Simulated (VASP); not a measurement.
# MgZrH4 (Immm) in VASP: single point with PBE

Aim: the single point of MgZrH4 with PBE.

All numbers are computed with VASP 6.6.1; they aren't measurements. Logs are shortened: lines on timing, memory, paths and dates and some standing lists are left out, and cuts for length are marked.

## 1. The cell of the first run

It takes space group Immm (No. 71, orthorhombic). The conventional cell has a = 3.654 Å, b = 6.155 Å, c = 6.325 Å, α = 90.00°, β = 90.00°, γ = 90.00°. Within 2.4 Å of Mg (site symmetry mmm) lie 4 H at 1.83 to 1.94 Å. Zr (site symmetry mmm) has 6 H at 1.83 to 2.15 Å within 2.4 Å. H (site symmetry m2m) has 1 H at 1.14 Å within 1.5 Å. Within 2.4 Å of H (site symmetry mmm) lie 2 Mg at 1.83 Å. H (site symmetry mmm) has 2 H at 1.14 Å within 1.5 Å.

The cell was generated, and may not be a known phase.

## 2. Single point, PBE

INCAR reads:

```
SYSTEM = MgZrH4
PREC = Accurate
ENCUT = 600
EDIFF = 1E-6
ISMEAR = 0
SIGMA = 0.15
LREAL = .FALSE.
LASPH = .TRUE.
NELM = 120
ALGO = Normal
ISIF = 2
LWAVE = .FALSE.
LCHARG = .TRUE.
GGA = PE
LELF = .TRUE.
LVHAR = .TRUE.
NBANDS = 18
GGA_COMPAT = .FALSE.
```

KPOINTS reads:

```
regular mesh
0
G
  4 4 4
  0 0 0
```

POSCAR reads:

```
MgZrH4
1.0
   -1.8272386881      3.1626210725      3.0775598435
    1.8272386881     -3.1626210725      3.0775598435
    1.8272386881      3.1626210725     -3.0775598435
Mg Zr H
1 1 4
Direct
    0.5000000000      0.5000000000      0.0000000000
    0.0000000000      0.5000000000      0.5000000000
    0.1845842650      0.1845842650      0.0000000000
    0.8154157350      0.8154157350      0.0000000000
    0.5000000000      0.0000000000      0.5000000000
    0.0000000000      0.0000000000      0.0000000000
```

Potentials or basis: VASP PAW PBE potentials, release 64 (Mg, Zr_sv, H).

Run with:

```sh
$ cat potpaw_PBE.64/Mg/POTCAR potpaw_PBE.64/Zr_sv/POTCAR potpaw_PBE.64/H/POTCAR > POTCAR
$ mpirun -np 1 vasp_std > vasp.out
```

OUTCAR:

```text
SYSTEM = MgZrH4
   PREC = Accurate
   ENCUT = 600
   EDIFF = 1E-6
   ISMEAR = 0
   LREAL = .FALSE.
   LASPH = .TRUE.
   NELM = 120
   ISIF = 2
   GGA = PE

 ion  position               nearest neighbor table
   1  0.500  0.500  0.000-   5 1.83   5 1.83   3 1.94   4 1.94   2 3.16   2 3.16   2 3.58   2 3.58
                             2 3.58   2 3.58
   2  0.000  0.500  0.500-   6 1.83   6 1.83   3 2.15   3 2.15   4 2.15   4 2.15   1 3.16   1 3.16
                             1 3.58   1 3.58   1 3.58   1 3.58
   3  0.185  0.185  0.000-   1 1.94   2 2.15   2 2.15
   4  0.815  0.815  0.000-   1 1.94   2 2.15   2 2.15
   5  0.500  0.000  0.500-   1 1.83   1 1.83
   6  0.000  0.000  0.000-   2 1.83   2 1.83

  LATTYP: Found a body centered orthorhombic cell.
 ALAT       =     3.6544773762
 B/A-ratio  =     1.6842681055
 C/A-ratio  =     1.7308198940

  Lattice vectors:

 A1 = (   1.8272386881,  -3.1626210725,  -3.0775598435)
 A2 = (  -1.8272386881,  -3.1626210725,   3.0775598435)
 A3 = (  -1.8272386881,   3.1626210725,  -3.0775598435)

Analysis of symmetry for initial positions (statically):
=====================================================================
 Subroutine PRICEL returns:
 Original cell was already a primitive cell.

 Routine SETGRP: Setting up the symmetry group for a
 body centered orthorhombic supercell.

 Subroutine GETGRP returns: Found  8 space group operations
 (whereof  8 operations were pure point group operations)
 out of a pool of  8 trial point group operations.

The static configuration has the point symmetry D_2h.

Analysis of symmetry for dynamics (positions and initial velocities):
=====================================================================
 Subroutine PRICEL returns:
 Original cell was already a primitive cell.

 Routine SETGRP: Setting up the symmetry group for a
 body centered orthorhombic supercell.

 Subroutine GETGRP returns: Found  8 space group operations
 (whereof  8 operations were pure point group operations)
 out of a pool of  8 trial point group operations.

The dynamic configuration has the point symmetry D_2h.

 Subroutine INISYM returns: Found  8 space group operations
 (whereof  8 operations are pure point group operations),
 and found     1 'primitive' translations

----------------------------------------------------------------------------------------

                                     Primitive cell

  volume of cell :      71.1392

  direct lattice vectors                    reciprocal lattice vectors
    -1.827238688  3.162621072  3.077559844     0.000000000  0.158096714  0.162466378
     1.827238688 -3.162621072  3.077559844     0.273636938  0.000000000  0.162466378
     1.827238688  3.162621072 -3.077559844     0.273636938  0.158096714  0.000000000

  length of vectors
     4.776227367  4.776227367  4.776227367     0.226693394  0.318233402  0.316024912

  position of ions in fractional coordinates (direct lattice)
     0.500000000  0.500000000  0.000000000
     0.000000000  0.500000000  0.500000000
     0.184584265  0.184584265  0.000000000
     0.815415735  0.815415735  0.000000000
     0.500000000  0.000000000  0.500000000
     0.000000000  0.000000000  0.000000000

  ion indices of the primitive-cell ions
   primitive index   ion index
                 1           1
                 2           2
                 3           3
                 4           4
                 5           5
                 6           6

----------------------------------------------------------------------------------------

 KPOINTS: regular mesh

Automatic generation of k-mesh.
 Grid dimensions read from file:
 generate k-points for:    4    4    4

 Generating k-lattice:

  Cartesian coordinates                     Fractional coordinates (reciprocal lattice)
     0.000000000  0.039524179  0.040616594     0.250000000  0.000000000 -0.000000000
     0.068409235  0.000000000  0.040616594     0.000000000  0.250000000  0.000000000
     0.068409235  0.039524179  0.000000000    -0.000000000  0.000000000  0.250000000

  Length of vectors
     0.056673349  0.079558350  0.079006228

  Shift w.r.t. Gamma in fractional coordinates (k-lattice)
     0.000000000  0.000000000  0.000000000

 Subroutine IBZKPT returns following result:
 ===========================================

 Found     18 irreducible k-points:

 Following reciprocal coordinates:
            Coordinates               Weight
  0.000000  0.000000  0.000000      1.000000
  0.250000  0.000000 -0.000000      4.000000
  0.500000  0.000000 -0.000000      2.000000
  0.000000  0.250000  0.000000      4.000000
  0.250000  0.250000  0.000000      8.000000
  0.500000  0.250000  0.000000      8.000000
[... 10 lines left out ...]
 -0.250000 -0.250000  0.250000      2.000000
  0.500000  0.500000  0.500000      1.000000
   k-points           NKPTS =     18   k-points in BZ     NKDIM =     18   number of bands    NBANDS=     18
   number of dos      NEDOS =    301   number of ions     NIONS =      6
   total plane-waves  NPLWV =  64000
   dimension x,y,z NGX =    40 NGY =   40 NGZ =   40
   dimension x,y,z NGXF=    80 NGYF=   80 NGZF=   80
   ions per type =               1   1   4
   NGX,Y,Z   is equivalent  to a cutoff of  13.92, 13.92, 13.92 a.u.
   NGXF,Y,Z  is equivalent  to a cutoff of  27.85, 27.85, 27.85 a.u.
 SYSTEM =  MgZrH4
   PREC   = accura    normal or accurate (medium, high low for compatibility)
   ISTART =      0    job   : 0-new  1-cont  2-samecut
   ICHARG =      2    charge: 1-file 2-atom 10-const
   ISPIN  =      1    spin polarized calculation?
   LNONCOLLINEAR =      F non collinear calculations
   LSORBIT =      F    spin-orbit coupling
   LASPH  =      T    aspherical Exc in radial PAW
   ENCUT  =  600.0 eV  44.10 Ry    6.64 a.u.   9.54  9.54  9.54*2*pi/ulx,y,z
   NELM   =    120;   NELMIN=  2; NELMDL= -5     # of ELM steps
   EDIFF  = 0.1E-05   stopping-criterion for ELM
   LREAL  =      F    real-space projection
   EDIFFG = 0.1E-04   stopping-criterion for IOM
   NSW    =      0    number of steps for IOM
   IBRION =     -1    ionic relax: 0-MD 1-quasi-New 2-CG
   NFREE  =      0    steps in history (QN), initial steepest desc. (CG)
   ISIF   =      2    stress and relaxation
   ISYM   =      2    0-nonsym 1-usesym 2-fastsym
   POTIM  = 0.5000    time-step for ionic-motion
   TEBEG  =    0.0;   TEEND  =   0.0 temperature during run
   PSTRESS=    0.0 pullay stress
   NELECT =      18.0000    total number of electrons
   NUPDOWN=      -1.0000    fix difference up-down
   EMIN   =  10.00;   EMAX   =-10.00  energy-range for DOS
   EFERMI =   0.00;   METHOD = LEGACY
   ISMEAR =     0;   SIGMA  =   0.15  broadening in eV -4-tet -1-fermi 0-gaus
   EFERMI_NEDOS =   21; number of points for ismear=-14 and -15
   IALGO  =     38    algorithm
   IMIX   =      4    mixing-type and parameters
     AMIX     =   0.40;   BMIX     =  1.00
     AMIX_MAG =   1.60;   BMIX_MAG =  1.00
  volume/ion in A,a.u.               =      11.86        80.01
  Fermi-wavevector in a.u.,A,eV,Ry     =   1.035451  1.956718 14.587592  1.072158
  Thomas-Fermi vector in A             =   2.169794
   LORBIT       =      0    0 simple, 1 ext, 2 COOP (PROOUT), +10 PAW based schemes
   GGA     = PE    functional components
   LHFCALC =     F    Hartree Fock is set to
   AEXX    =    0.0000 exact exchange contribution
   IVDW    =     0    specifies the selected vdW correction
   LEPSILON=     F    determine dielectric tensor
   LRPA    =     F    only Hartree local field effects (RPA)
 non-spin polarized calculation
 Gauss-broadening in eV      SIGMA  =   0.15
  energy-cutoff  :      600.00
  volume of cell :       71.14
 maximum number of plane-waves:      2394
 NGX is ok and might be reduce to    40

 number of electron      18.0000001 magnetization

 Free energy of the ion-electron system (eV)
  ---------------------------------------------------
  ext. energy  EPLUGINS =         0.00000000
  ---------------------------------------------------
  free energy    TOTEN  =       -20.53340489 eV

  energy without entropy =      -20.50596229  energy(sigma->0) =      -20.51968359

 E-fermi :   3.6272     XC(G=0):  -9.0137

 val. band max:        3.6171215750   @ k =  -0.2500   0.5000   0.2500
 cond. band min:       3.6520267219   @ k =  -0.2500   0.2500   0.0000
 fundamental gap:      0.0349051469
 Fermi energy:         3.6271512275

 k-point     1 :       0.0000    0.0000    0.0000
  band No.  band energies     occupation
      1     -46.2126      2.00000
      2     -24.2811      2.00000
      3     -24.2762      2.00000
      4     -24.1508      2.00000
      5      -7.1178      2.00000
      6      -2.1297      2.00000
[... 10 lines left out ...]
     17      10.8928      0.00000
     18      10.9789      0.00000

 k-point     2 :       0.2500    0.0000   -0.0000
  band No.  band energies     occupation
      1     -46.2125      2.00000
      2     -24.2816      2.00000
      3     -24.2787      2.00000
      4     -24.1532      2.00000
      5      -7.0015      2.00000
      6      -2.4709      2.00000
[... 10 lines left out ...]
     17      11.0846      0.00000
     18      11.4953      0.00000

 k-point     3 :       0.5000    0.0000   -0.0000
  band No.  band energies     occupation
      1     -46.2124      2.00000
      2     -24.2821      2.00000
      3     -24.2814      2.00000
      4     -24.1555      2.00000
      5      -6.8777      2.00000
      6      -2.7418      2.00000
[... 10 lines left out ...]
     17      11.3151      0.00000
     18      11.4907      0.00000

 k-point     4 :       0.0000    0.2500    0.0000
  band No.  band energies     occupation
      1     -46.2042      2.00000
      2     -24.4567      2.00000
      3     -24.2644      2.00000
      4     -24.1454      2.00000
      5      -5.9897      2.00000
      6      -2.1992      2.00000
[... 10 lines left out ...]
     17      11.0119      0.00000
     18      11.0167      0.00000

 k-point     5 :       0.2500    0.2500    0.0000
  band No.  band energies     occupation
      1     -46.2041      2.00000
      2     -24.4571      2.00000
      3     -24.2669      2.00000
      4     -24.1478      2.00000
      5      -5.8199      2.00000
      6      -2.5594      2.00000
[... 10 lines left out ...]
     17      10.5858      0.00000
     18      11.9247      0.00000

 k-point     6 :       0.5000    0.2500    0.0000
  band No.  band energies     occupation
      1     -46.2041      2.00000
      2     -24.4571      2.00000
      3     -24.2668      2.00000
      4     -24.1480      2.00000
      5      -5.8549      2.00000
      6      -2.2668      2.00000
[... 181 lines left out ...]
 k-point    15 :       0.2500   -0.2500    0.2500
  band No.  band energies     occupation
      1     -46.2124      2.00000
      2     -24.2821      2.00000
      3     -24.2808      2.00000
      4     -24.1558      2.00000
      5      -6.9489      2.00000
      6      -1.9616      2.00000
[... 10 lines left out ...]
     17      11.4019      0.00000
     18      11.6764      0.00000

 k-point    16 :       0.5000   -0.2500    0.2500
  band No.  band energies     occupation
      1     -46.2122      2.00000
      2     -24.2833      2.00000
      3     -24.2826      2.00000
      4     -24.1578      2.00000
      5      -6.8381      2.00000
      6      -2.4665      2.00000
[... 10 lines left out ...]
     17      11.8941      0.00000
     18      13.4202      0.00000

 k-point    17 :      -0.2500   -0.2500    0.2500
  band No.  band energies     occupation
      1     -46.2124      2.00000
      2     -24.2821      2.00000
      3     -24.2811      2.00000
      4     -24.1554      2.00000
      5      -6.8916      2.00000
      6      -2.7691      2.00000
[... 10 lines left out ...]
     17      11.3478      0.00000
     18      12.6126      0.00000

 k-point    18 :       0.5000    0.5000    0.5000
  band No.  band energies     occupation
      1     -46.2121      2.00000
      2     -24.2853      2.00000
      3     -24.2831      2.00000
      4     -24.1600      2.00000
      5      -6.8000      2.00000
      6      -1.8063      2.00000
[... 10 lines left out ...]
     17      13.8183      0.00000
     18      14.9144      0.00000

------------------------ aborting loop because EDIFF is reached ----------------------------------------

  FORCE on cell =-STRESS in cart. coord.  units (eV):
  Direction    XX          YY          ZZ          XY          YZ          ZX
  --------------------------------------------------------------------------------------
  -------------------------------------------------------------------------------------
  Total       -0.0034088      0.1417325      0.0681196      0.0000000      0.0000000      0.0000000
  in kB       -0.0767715      3.1920601      1.5341702      0.0000000      0.0000000      0.0000000
  external PRESSURE =       1.5498196 kB  Pullay stress =       0.0000000 kB

 VOLUME and BASIS-vectors are now :
 -----------------------------------------------------------------------------
  energy-cutoff  :      600.00
  volume of cell :       71.14
      direct lattice vectors                 reciprocal lattice vectors
    -1.827238688  3.162621072  3.077559844     0.000000000  0.158096714  0.162466378
     1.827238688 -3.162621072  3.077559844     0.273636938  0.000000000  0.162466378
     1.827238688  3.162621072 -3.077559844     0.273636938  0.158096714  0.000000000

 POSITION                                       TOTAL-FORCE (eV/Angst)
 -----------------------------------------------------------------------------------
      0.00000      0.00000      3.07756         0.000000     -0.000000      0.000000
      1.82724      0.00000      0.00000         0.000000     -0.000000      0.000000
      0.00000      0.00000      1.13614        -0.000000      0.000000     -0.013987
      0.00000      0.00000      5.01898         0.000000     -0.000000      0.013987
      0.00000      3.16262      0.00000         0.000000     -0.000000      0.000000
      0.00000      0.00000      0.00000         0.000000     -0.000000      0.000000
 -----------------------------------------------------------------------------------
    total drift:                                0.000000     -0.000000     -0.000000

  FREE ENERGIE OF THE ION-ELECTRON SYSTEM (eV)
  ---------------------------------------------------
  free  energy   TOTEN  =       -20.5334048891 eV

  energy  without entropy=      -20.5059622941  energy(sigma->0) =      -20.51968359
```

It took 32 s on 1 thread of Intel Xeon 8481C, shared host; peak memory 0.25 GiB.

What came out:

* Free energy: -20.5334 eV
* Pressure: 0.2 GPa
* Largest force: 0.014 eV/Å
* Band gap on the k mesh: zero (bands 9 and 10 overlap by 0.46 eV)

Forces on the atoms (eV/Å):
```
Mg   0.000  0.000  0.000
Zr   0.000  0.000  0.000
H    0.000  0.000 -0.014
H    0.000  0.000  0.014
H    0.000  0.000  0.000
H    0.000  0.000  0.000
```

Caveat: the k points lie up to 0.50 Å⁻¹ apart.

The gap in the log of VASP goes by the Fermi energy; the results here count the filled bands.